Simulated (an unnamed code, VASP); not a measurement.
# One calculation of BeCd3S2, two programs

```
Be Cd S
1.0
     2.80983   -5.07556    0.00000
     2.80983    5.07556    0.00000
     0.00000    0.00000    4.68967
Be Cd S
1 3 2
Direct
  0.00000 0.00000 0.00000
  0.50000 0.50000 0.50000
  0.66788 0.33212 0.00000
  0.33212 0.66788 0.00000
  0.50000 0.00000 0.50000
  0.00000 0.50000 0.50000
```

Change from the starting cell: species swapped into the TbCo2Ni3 type (Cmmm, No. 65).

Alike in both runs: task relaxation of cell and atoms; functional PBE; k mesh 8 × 8 × 8; occupations gaussian, width 0.1 eV; no spin polarisation.

|  | VASP | unnamed code |
| --- | --- | --- |
| version | VASP 6.6.1 | unnamed code |
| potentials or method | VASP PAW PBE potentials, release 64 (Be, Cd, S) | scalar-relativistic, plane waves, PAW |
| plane-wave cutoff (eV) | 600 | 420 |
| valence electrons in the cell | 50 | 74 |

|  | VASP | unnamed code | unnamed code less VASP |
| --- | --- | --- | --- |
| gap on the k mesh at the Fermi level, each at its own relaxed structure (eV) | none | none | - |
| relaxed volume (Å³/atom) | 22.80 | 22.88 | +0.074 |
| relaxed length of the cell vector where the two differ most in proportion (Å) | 6.294 | 6.337 | +0.0431 |

A gap of «none» marks a metal or a gap that the smearing closes. VASP's potentials hold 50 valence electrons a cell and the unnamed code's 74, so a difference there can come from the potentials and not from the codes.

Time and hardware:

- unnamed code: 11 min of wall time on 1 thread of an Arm Neoverse V1, started by `dft run input.yaml --threads 1 --pin off --max-ram 2560MiB --backend cpu --events-out ev --progress --plain --runs-dir out`.

Each run was timed once on a host shared with other jobs, which can slow it. The unnamed code's time covers its whole relaxation, of 18 steps. The unnamed code was a development build. These times show the scale of the cost.
